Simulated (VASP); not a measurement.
AgSF6:

```
F Ag S
1.0
     5.09738    0.00000    0.00000
    -2.47724    4.50979    0.00000
     0.06740   -2.68950    4.81613
F Ag S
6 1 1
Direct
  0.25080 0.85370 0.73670
  0.74920 0.14630 0.26330
  0.57580 0.43990 0.72320
  0.42420 0.56010 0.27680
  0.86440 0.12430 0.73760
  0.13560 0.87570 0.26240
  0.00000 0.00000 0.00000
  0.50000 0.00000 0.50000
```

Base run:

```yaml
Program: VASP 6.6.1
Functional: PBE
Potentials_or_basis: VASP PAW PBE potentials, release 64 (F, Ag, S)
Cutoff: 520 eV
k_mesh: 4 × 5 × 4, shifted
Occupations: methfessel-paxton, width 0.0871 eV
Spin: no spin polarisation
```

Its results: band gap on the k mesh zero (an odd number of electrons rules out a gap without spin polarisation); pressure -0.3 GPa; largest force 1.792 eV/Å.

Task: The run is repeated on the same cell with these changes: further incar settings from ALGO = Normal; EDIFF = 1e-07; NBANDS = 40 to ALGO = Normal; EDIFF = 1e-06; NBANDS = 40; dispersion from none to D4. What comes out?

Result: Band gap on the k mesh zero (an odd number of electrons rules out a gap without spin polarisation); pressure -1.7 GPa; largest force 1.790 eV/Å.

Caveats: an odd number of electrons without spin polarisation forces a metal; a magnetic or distorted state may lie lower.

Wall-clock times with 8 atoms in the input: PBE single point, 2.6 min; PBE+D4 single point, 3 min. They ran on one MPI rank of Intel Xeon Platinum 8488C (Sapphire Rapids). Launch command: `mpirun -np 1 vasp_std > vasp.out`. Each time covers all that its run computed. The hosts were shared with other jobs.
